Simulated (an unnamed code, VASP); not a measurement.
# NaMgBr3 in VASP and in the unnamed code

File INCAR:

```
SYSTEM = NaMgBr3
PREC = Accurate
ENCUT = 520
EDIFF = 1E-6
ISMEAR = 0
SIGMA = 0.01
LREAL = .FALSE.
LASPH = .TRUE.
NELM = 60
ALGO = Normal
ISIF = 2
LWAVE = .FALSE.
LCHARG = .TRUE.
GGA = PE
LELF = .TRUE.
LVHAR = .TRUE.
NBANDS = 23
```

Contents of KPOINTS:

```
regular mesh
0
G
  4 4 4
  0 0 0
```

The input POSCAR:

```
NaMgBr3
1.0
    5.2054745434      0.0000000000      0.0000000000
    0.0000000000      5.2054745434      0.0000000000
    0.0000000000      0.0000000000      5.2054745434
Na Mg Br
1 1 3
Direct
    0.0000000000      0.0000000000      0.0000000000
    0.5000000000      0.5000000000      0.5000000000
    0.5000000000      0.5000000000      0.0000000000
    0.5000000000      0.0000000000      0.5000000000
    0.0000000000      0.5000000000      0.5000000000
```

Input for the unnamed code:

```yaml
crystal:
  lattice:
    - [5.2054745434, 0.0, 0.0]
    - [0.0, 5.2054745434, 0.0]
    - [0.0, 0.0, 5.2054745434]
  atoms:
    - { symbol: Na, position: [0.0, 0.0, 0.0] }
    - { symbol: Mg, position: [0.5, 0.5, 0.5] }
    - { symbol: Br, position: [0.5, 0.5, 0.0] }
    - { symbol: Br, position: [0.5, 0.0, 0.5] }
    - { symbol: Br, position: [0.0, 0.5, 0.5] }
kpoints:
  mp_grid: { grid: [4, 4, 4] }
hamiltonian:
  xc: pbe
scf:
  occupations: { method: fixed }
  n_extra_bands: 5
output:
  forces: true
  stress: true
  eigenvalues: true
```

Alike in both runs: task single point; functional PBE; k mesh 4 × 4 × 4; no spin polarisation.

|  | VASP | unnamed code |
| --- | --- | --- |
| version | VASP 6.6.1 | unnamed code |
| potentials or method | VASP PAW PBE potentials, release 64 (Na_pv, Mg, Br) | plane waves, PAW |
| plane-wave cutoff (eV) | 520 | 420 |
| occupations | gaussian, width 0.01 eV | fixed |
| valence electrons in the cell | 30 | 40 |

VASP gave:

* gap on the k mesh at the Fermi level (eV): 2.96
* pressure (GPa): 1.7

Task: Which values does the unnamed code return?

Result: gap on the k mesh at the Fermi level (eV): 2.98; pressure (GPa): 1.8.

VASP's potentials hold 30 valence electrons a cell and the unnamed code's 40, so a difference there can come from the potentials and not from the codes.

Time and hardware:

- unnamed code: 1.3 s of wall time on 2 threads of an Arm Neoverse V1, started by `dft run input.yaml --threads 2 --pin off --max-ram 3686MiB --backend cpu --events-out ev --progress --plain --runs-dir out`.

Each time is that of a single run on a host shared with other jobs, which can slow it. A run may also have computed things that aren't shown. The unnamed code was a development build. These times show the scale of the cost.
